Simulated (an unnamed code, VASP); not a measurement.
**Ag in VASP and in the unnamed code**

```
Ag
1.0
     2.75238    0.00000    0.00000
    -1.37619    2.38363    0.00000
     0.00000    0.00000    4.50309
Ag
2
Direct
  0.33333 0.66667 0.25000
  0.66667 0.33333 0.75000
```

Change from the starting cell: strain -0.040 along x and y, -0.040 along z, atoms carried along.

Alike in both runs: task single point; functional PBEsol; k mesh 24 × 24 × 14; occupations gaussian, width 0.15 eV; no spin polarisation.

|  | VASP | unnamed code |
| --- | --- | --- |
| version | VASP 6.6.1 | unnamed code |
| potentials or method | VASP PAW PBE potentials, release 64 (Ag) | scalar-relativistic, plane waves, PAW |
| plane-wave cutoff (eV) | 520 | 420 |
| valence electrons in the cell | 22 | 38 |

```tsv
	VASP	unnamed code	unnamed code less VASP
gap on the k mesh at the Fermi level (eV)	none	none	-
pressure (GPa)	19.9	20.3	+0.40
traceless stress, the component that is largest in VASP (GPa)	0.25	0.26	+0.002
```

VASP's potentials were made for PBE, not for PBEsol. A gap of «none» marks a metal or a gap that the smearing closes. The functional is the same, so the differences come from potentials, cutoffs and numerics. VASP's potentials hold 22 valence electrons a cell and the unnamed code's 38, so a difference there can come from the potentials and not from the codes.

How long it took:

|  | VASP | unnamed code |
| --- | --- | --- |
| wall time | not given | 6.3 s |
| run on | 1 core | 2 threads |
| processor | Intel Xeon Platinum 8259CL (Skylake/Cascade Lake) | Arm Neoverse V1 |
| launch command | `mpirun -np 1 vasp_std > vasp.out` | `dft run input.yaml --threads 2 --pin off --max-ram 5120MiB --backend cpu --events-out ev --progress --plain --runs-dir out` |

Each time is that of a single run on a shared host, so it is rough. A time includes anything else that the run computed. The unnamed code was a development build.
